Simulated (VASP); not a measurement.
# HgSCl (P2_1/m) in VASP: further runs

Runs on HgSCl. Level: PBE. Tasks: single point.

Program: VASP 6.6.1. These are calculated values, not measurements. Logs are shortened: lines on timing, memory, paths and dates and some standing lists are left out, and cuts for length are marked.

## Step 1: The cell of the first run

Symmetry: P2_1/m, No. 11, monoclinic system. The conventional cell has a = 6.171 Å, b = 4.230 Å, c = 8.637 Å, α = 90.00°, β = 91.33°, γ = 90.00°. Within 3.0 Å of Hg (site symmetry m) lie 1 S at 2.30 Å and 1 Cl at 2.42 Å. Within 3.3 Å of Cl (site symmetry m) lie 3 Hg at 2.42 to 3.20 Å. Within 3.0 Å of S (site symmetry m) lie 1 Hg at 2.30 Å.

## Step 2: Single point, PBE

INCAR

```
PREC     = Accurate       # precision mode
ENCUT    = 500            # plane-wave cutoff, eV
EDIFF    = 1E-6           # SCF threshold, eV
ISMEAR   = -1             # smearing method
SIGMA    = 0.0499         # smearing width, eV
LREAL    = F              # projectors in reciprocal space
LASPH    = T              # aspherical terms in the spheres
NELM     = 120            # most SCF steps
ALGO     = Normal         # electronic algorithm
ISIF     = 2              # what is computed and relaxed
LWAVE    = F              # write WAVECAR
LCHARG   = T              # write CHGCAR
GGA      = PE             # functional
LELF     = T              # ELF
LVHAR    = T            
NBANDS   = 34             # bands
GGA_COMPAT= F
```

KPOINTS

```
Automatic mesh
0
Gamma
  3 4 2
```

POSCAR

```
HgSCl
1.0
    6.1710450000      0.0000000000      0.0000000000
    0.0000000000      4.2295920000      0.0000000000
   -0.2004850000      0.0000000000      8.6351540000
Hg Cl S
2 2 2
Direct
    0.0490000000      0.2500000000      0.2020000000
    0.9510000000      0.7500000000      0.7980000000
    0.7370000000      0.2500000000      0.0270000000
    0.2630000000      0.7500000000      0.9730000000
    0.3510000000      0.2500000000      0.3640000000
    0.6490000000      0.7500000000      0.6360000000
```

Potentials or basis: VASP PAW PBE potentials, release 64 (Hg, Cl, S).

On the command line:

```sh
$ cat potpaw_PBE.64/Hg/POTCAR potpaw_PBE.64/Cl/POTCAR potpaw_PBE.64/S/POTCAR > POTCAR
$ mpirun -np 1 vasp_std > vasp.out
```

OUTCAR:

```text
PREC = Accurate
   ENCUT = 500
   EDIFF = 1E-6
   ISMEAR = -1
   LREAL = F
   LASPH = T
   NELM = 120
   ISIF = 2
   GGA = PE

 ion  position               nearest neighbor table
   1  0.049  0.250  0.202-   5 2.30   3 2.42   4 3.20   4 3.20
   2  0.951  0.750  0.798-   6 2.30   4 2.42   3 3.20   3 3.20
   3  0.737  0.250  0.027-   1 2.42   2 3.20   2 3.20
   4  0.263  0.750  0.973-   2 2.42   1 3.20   1 3.20
   5  0.351  0.250  0.364-   1 2.30
   6  0.649  0.750  0.636-   2 2.30

  LATTYP: Found a simple monoclinic cell.
 ALAT       =     6.1710450000
 B/A-ratio  =     0.6853931546
 C/A-ratio  =     1.3996788303
 COS(beta)  =    -0.0232110495

  Lattice vectors:

 A1 = (   6.1710450000,   0.0000000000,   0.0000000000)
 A2 = (   0.0000000000,   4.2295920000,   0.0000000000)
 A3 = (  -0.2004850000,   0.0000000000,   8.6351540000)

Analysis of symmetry for initial positions (statically):
=====================================================================
 Subroutine PRICEL returns:
 Original cell was already a primitive cell.

 Routine SETGRP: Setting up the symmetry group for a
 simple monoclinic supercell.

 Subroutine GETGRP returns: Found  4 space group operations
 (whereof  2 operations were pure point group operations)
 out of a pool of  4 trial point group operations.

The static configuration has the point symmetry S_2 .
 The point group associated with its full space group is C_2h.

Analysis of symmetry for dynamics (positions and initial velocities):
=====================================================================
 Subroutine PRICEL returns:
 Original cell was already a primitive cell.

 Routine SETGRP: Setting up the symmetry group for a
 simple monoclinic supercell.

 Subroutine GETGRP returns: Found  4 space group operations
 (whereof  2 operations were pure point group operations)
 out of a pool of  4 trial point group operations.

The dynamic configuration has the point symmetry S_2 .
 The point group associated with its full space group is C_2h.

 Subroutine INISYM returns: Found  4 space group operations
 (whereof  2 operations are pure point group operations),
 and found     1 'primitive' translations

----------------------------------------------------------------------------------------

                                     Primitive cell

  volume of cell :     225.3862

  direct lattice vectors                    reciprocal lattice vectors
     6.171045000  0.000000000  0.000000000     0.162047109  0.000000000  0.003762297
     0.000000000  4.229592000  0.000000000     0.000000000  0.236429424  0.000000000
    -0.200485000  0.000000000  8.635154000     0.000000000  0.000000000  0.115805694

  length of vectors
     6.171045000  4.229592000  8.637481047     0.162090778  0.236429424  0.115805694

  position of ions in fractional coordinates (direct lattice)
     0.049000000  0.250000000  0.202000000
     0.951000000  0.750000000  0.798000000
     0.737000000  0.250000000  0.027000000
     0.263000000  0.750000000  0.973000000
     0.351000000  0.250000000  0.364000000
     0.649000000  0.750000000  0.636000000

  ion indices of the primitive-cell ions
   primitive index   ion index
                 1           1
                 2           2
                 3           3
                 4           4
                 5           5
                 6           6

----------------------------------------------------------------------------------------

 KPOINTS: Automatic mesh

Automatic generation of k-mesh.
 Grid dimensions read from file:
 generate k-points for:    3    4    2

 Generating k-lattice:

  Cartesian coordinates                     Fractional coordinates (reciprocal lattice)
     0.054015703  0.000000000  0.001254099     0.333333333  0.000000000 -0.000000000
     0.000000000  0.059107356  0.000000000     0.000000000  0.250000000  0.000000000
     0.000000000  0.000000000  0.057902847     0.000000000  0.000000000  0.500000000

  Length of vectors
     0.054030259  0.059107356  0.057902847

  Shift w.r.t. Gamma in fractional coordinates (k-lattice)
     0.000000000  0.000000000  0.000000000

 Subroutine IBZKPT returns following result:
 ===========================================

 Found     12 irreducible k-points:

 Following reciprocal coordinates:
            Coordinates               Weight
  0.000000  0.000000  0.000000      1.000000
  0.333333  0.000000  0.000000      2.000000
  0.000000  0.250000  0.000000      2.000000
  0.333333  0.250000  0.000000      4.000000
  0.000000  0.500000  0.000000      1.000000
  0.333333  0.500000  0.000000      2.000000
  0.000000  0.000000  0.500000      1.000000
  0.333333  0.000000  0.500000      2.000000
  0.000000  0.250000  0.500000      2.000000
  0.333333  0.250000  0.500000      4.000000
  0.000000  0.500000  0.500000      1.000000
  0.333333  0.500000  0.500000      2.000000
   k-points           NKPTS =     12   k-points in BZ     NKDIM =     12   number of bands    NBANDS=     34
   number of dos      NEDOS =    301   number of ions     NIONS =      6
   total plane-waves  NPLWV =  98304
   dimension x,y,z NGX =    48 NGY =   32 NGZ =   64
   dimension x,y,z NGXF=    96 NGYF=   64 NGZF=  128
   ions per type =               2   2   2
   NGX,Y,Z   is equivalent  to a cutoff of  12.93, 12.58, 12.32 a.u.
   NGXF,Y,Z  is equivalent  to a cutoff of  25.86, 25.16, 24.64 a.u.
 SYSTEM =  unknown system
   PREC   = accura    normal or accurate (medium, high low for compatibility)
   ISTART =      0    job   : 0-new  1-cont  2-samecut
   ICHARG =      2    charge: 1-file 2-atom 10-const
   ISPIN  =      1    spin polarized calculation?
   LNONCOLLINEAR =      F non collinear calculations
   LSORBIT =      F    spin-orbit coupling
   LASPH  =      T    aspherical Exc in radial PAW
   ENCUT  =  500.0 eV  36.75 Ry    6.06 a.u.  11.25  7.71 15.75*2*pi/ulx,y,z
   NELM   =    120;   NELMIN=  2; NELMDL= -5     # of ELM steps
   EDIFF  = 0.1E-05   stopping-criterion for ELM
   LREAL  =      F    real-space projection
   EDIFFG = 0.1E-04   stopping-criterion for IOM
   NSW    =      0    number of steps for IOM
   IBRION =     -1    ionic relax: 0-MD 1-quasi-New 2-CG
   NFREE  =      0    steps in history (QN), initial steepest desc. (CG)
   ISIF   =      2    stress and relaxation
   ISYM   =      2    0-nonsym 1-usesym 2-fastsym
   POTIM  = 0.5000    time-step for ionic-motion
   TEBEG  =    0.0;   TEEND  =   0.0 temperature during run
   PSTRESS=    0.0 pullay stress
   NELECT =      50.0000    total number of electrons
   NUPDOWN=      -1.0000    fix difference up-down
   EMIN   =  10.00;   EMAX   =-10.00  energy-range for DOS
   EFERMI =   0.00;   METHOD = LEGACY
   ISMEAR =    -1;   SIGMA  =   0.05  broadening in eV -4-tet -1-fermi 0-gaus
   EFERMI_NEDOS =   21; number of points for ismear=-14 and -15
   IALGO  =     38    algorithm
   IMIX   =      4    mixing-type and parameters
     AMIX     =   0.40;   BMIX     =  1.00
     AMIX_MAG =   1.60;   BMIX_MAG =  1.00
  volume/ion in A,a.u.               =      37.56       253.50
  Fermi-wavevector in a.u.,A,eV,Ry     =   0.991035  1.872785 13.362972  0.982151
  Thomas-Fermi vector in A             =   2.122748
   LORBIT       =      0    0 simple, 1 ext, 2 COOP (PROOUT), +10 PAW based schemes
   GGA     = PE    functional components
   LHFCALC =     F    Hartree Fock is set to
   AEXX    =    0.0000 exact exchange contribution
   IVDW    =     0    specifies the selected vdW correction
   LEPSILON=     F    determine dielectric tensor
   LRPA    =     F    only Hartree local field effects (RPA)
 non-spin polarized calculation
  energy-cutoff  :      500.00
  volume of cell :      225.39
 maximum number of plane-waves:      5747
 NGX is ok and might be reduce to    48
   NGX = 23   NGY = 15   NGZ = 31

 number of electron      50.0000000 magnetization

 Free energy of the ion-electron system (eV)
  ---------------------------------------------------
  ext. energy  EPLUGINS =         0.00000000
  ---------------------------------------------------
  free energy    TOTEN  =       -11.08225385 eV

  energy without entropy =      -10.98111988  energy(sigma->0) =      -11.03168687

 E-fermi :  -1.4870     XC(G=0):  -7.1613

 val. band max:       -1.5026540897   @ k =   0.3333   0.2500   0.0000
 cond. band min:      -1.4792950279   @ k =   0.0000   0.0000   0.0000
 fundamental gap:      0.0233590618
 Fermi energy:        -1.4869508368

 k-point     1 :       0.0000    0.0000    0.0000
  band No.  band energies     occupation
      1     -15.6243      2.00000
      2     -15.3199      2.00000
      3     -12.8532      2.00000
      4     -12.6894      2.00000
      5      -7.9281      2.00000
      6      -7.5596      2.00000
[... 26 lines left out ...]
     33       6.4089      0.00000
     34       6.4559      0.00000

 k-point     2 :       0.3333    0.0000    0.0000
  band No.  band energies     occupation
      1     -15.5471      2.00000
      2     -15.3928      2.00000
      3     -12.8819      2.00000
      4     -12.6794      2.00000
      5      -7.7993      2.00000
      6      -7.7120      2.00000
[... 26 lines left out ...]
     33       6.3686      0.00000
     34       6.5528      0.00000

 k-point     3 :       0.0000    0.2500    0.0000
  band No.  band energies     occupation
      1     -15.5575      2.00000
      2     -15.3406      2.00000
      3     -12.7925      2.00000
      4     -12.6750      2.00000
      5      -7.8705      2.00000
      6      -7.6015      2.00000
[... 26 lines left out ...]
     33       7.0838      0.00000
     34       7.3683      0.00000
[... 260 lines left out ...]
 k-point    11 :       0.0000    0.5000    0.5000
  band No.  band energies     occupation
      1     -15.4256      2.00000
      2     -15.4256      2.00000
      3     -12.6956      2.00000
      4     -12.6956      2.00000
      5      -7.7251      2.00000
      6      -7.7251      2.00000
[... 26 lines left out ...]
     33       7.0234      0.00000
     34       7.0234      0.00000

 k-point    12 :       0.3333    0.5000    0.5000
  band No.  band energies     occupation
      1     -15.4194      2.00000
      2     -15.4194      2.00000
      3     -12.7063      2.00000
      4     -12.7063      2.00000
      5      -7.7156      2.00000
      6      -7.7156      2.00000
[... 26 lines left out ...]
     33       6.7734      0.00000
     34       6.7734      0.00000

------------------------ aborting loop because EDIFF is reached ----------------------------------------

  FORCE on cell =-STRESS in cart. coord.  units (eV):
  Direction    XX          YY          ZZ          XY          YZ          ZX
  --------------------------------------------------------------------------------------
  -------------------------------------------------------------------------------------
  Total       -2.0543485     -0.6290345     -1.1830937      0.0000000      0.0000000     -1.4000522
  in kB      -14.6035161     -4.4715467     -8.4101248      0.0000000      0.0000000     -9.9523934
  external PRESSURE =      -9.1617292 kB  Pullay stress =       0.0000000 kB

 VOLUME and BASIS-vectors are now :
 -----------------------------------------------------------------------------
  energy-cutoff  :      500.00
  volume of cell :      225.39
      direct lattice vectors                 reciprocal lattice vectors
     6.171045000  0.000000000  0.000000000     0.162047109  0.000000000  0.003762297
     0.000000000  4.229592000  0.000000000     0.000000000  0.236429424  0.000000000
    -0.200485000  0.000000000  8.635154000     0.000000000  0.000000000  0.115805694

 POSITION                                       TOTAL-FORCE (eV/Angst)
 -----------------------------------------------------------------------------------
      0.26188      1.05740      1.74430        -0.278760     -0.000000     -0.368098
      5.70868      3.17219      6.89085         0.278760      0.000000      0.368098
      4.54265      1.05740      0.23315         0.447914      0.000000      0.489739
      1.42791      3.17219      8.40200        -0.447914      0.000000     -0.489739
      2.09306      1.05740      3.14320         0.080471      0.000000      0.275077
      3.87750      3.17219      5.49196        -0.080471      0.000000     -0.275077
 -----------------------------------------------------------------------------------
    total drift:                                0.000000      0.000000     -0.000000

  FREE ENERGIE OF THE ION-ELECTRON SYSTEM (eV)
  ---------------------------------------------------
  free  energy   TOTEN  =       -11.0822538538 eV

  energy  without entropy=      -10.9811198838  energy(sigma->0) =      -11.03168687
```

It took 98 s on 1 thread of Intel Xeon (Emerald Rapids), shared host; peak memory 0.34 GiB.

What came out:

```
Free energy            : -11.0823 eV
Pressure               : -0.9 GPa
Largest force          : 0.664 eV/Å
Band gap on the k mesh : zero (bands 25 and 26 overlap by 0.16 eV)
```

Forces in eV/Å, atoms in the order of the input:
```
Hg  -0.279  0.000 -0.368
Hg   0.279  0.000  0.368
Cl   0.448  0.000  0.490
Cl  -0.448  0.000 -0.490
S    0.080  0.000  0.275
S   -0.080  0.000 -0.275
```

Stress tensor (GPa, compression positive):
```
-1.46  0.00 -1.00
 0.00 -0.45  0.00
-1.00  0.00 -0.84
```

Caveat: the k points lie up to 0.37 Å⁻¹ apart; spin-orbit coupling is left out, which moves the levels of the heavy elements.

## Step 3: Single point, PBE

INCAR

```
SYSTEM = HgSCl
PREC     = Accurate       ! precision mode
ENCUT    = 500            ! plane-wave cutoff, eV
EDIFF    = 1E-6           ! SCF threshold, eV
ISMEAR   = -1             ! smearing method
SIGMA    = 0.0499         ! smearing width, eV
LREAL    = .False.        ! projectors in reciprocal space
LASPH    = .True.         ! aspherical terms in the spheres
NELM     = 120            ! most SCF steps
ALGO     = Normal         ! electronic algorithm
ISIF     = 2              ! what is computed and relaxed
LWAVE    = .False.        ! write WAVECAR
LCHARG   = .False.        ! write CHGCAR
GGA      = PE             ! functional
NBANDS   = 34             ! bands
GGA_COMPAT= .False.
```

KPOINTS

```
Automatic mesh
0
Gamma
  3 4 2
  0.5 0.5 0.5
```

POSCAR is that of step 2.

Potentials or basis: VASP PAW PBE potentials, release 64 (Hg, Cl, S).

On the command line:

```sh
$ cat potpaw_PBE.64/Hg/POTCAR potpaw_PBE.64/Cl/POTCAR potpaw_PBE.64/S/POTCAR > POTCAR
$ mpirun -np 1 vasp_std > vasp.out
```

It took 50 s on 1 thread of Intel Xeon (Emerald Rapids), shared host; peak memory 0.31 GiB.

Results (log left out):

```
Free energy            : -11.0964 eV
Pressure               : -1.0 GPa
Largest force          : 0.678 eV/Å
Band gap on the k mesh : zero (bands 25 and 26 overlap by 0.13 eV)
```

Forces in eV/Å, atoms in the order of the input:
```
Hg  -0.283  0.000 -0.390
Hg   0.283  0.000  0.390
Cl   0.456  0.000  0.502
Cl  -0.456  0.000 -0.502
S    0.113  0.000  0.377
S   -0.113  0.000 -0.377
```

Stress tensor (GPa, compression positive):
```
-1.52  0.00 -1.08
 0.00 -0.39  0.00
-1.08  0.00 -0.95
```

Levels at points of the mesh, in eV from the Fermi level:
| k point | band 21 | band 22 | band 23 | band 24 | band 25 | band 26 | band 27 | band 28 | band 29 | band 30 |
| --- | --- | --- | --- | --- | --- | --- | --- | --- | --- | --- |
| (0.17, 0.12, 0.25) | -1.24 | -1.01 | -0.34 | -0.22 | -0.09 | 0.24 | 3.00 | 3.19 | 5.32 | 5.47 |

Caveat: the k points lie up to 0.37 Å⁻¹ apart; spin-orbit coupling is left out, which moves the levels of the heavy elements.

The gap in the log of VASP goes by the Fermi energy; the results here count the filled bands.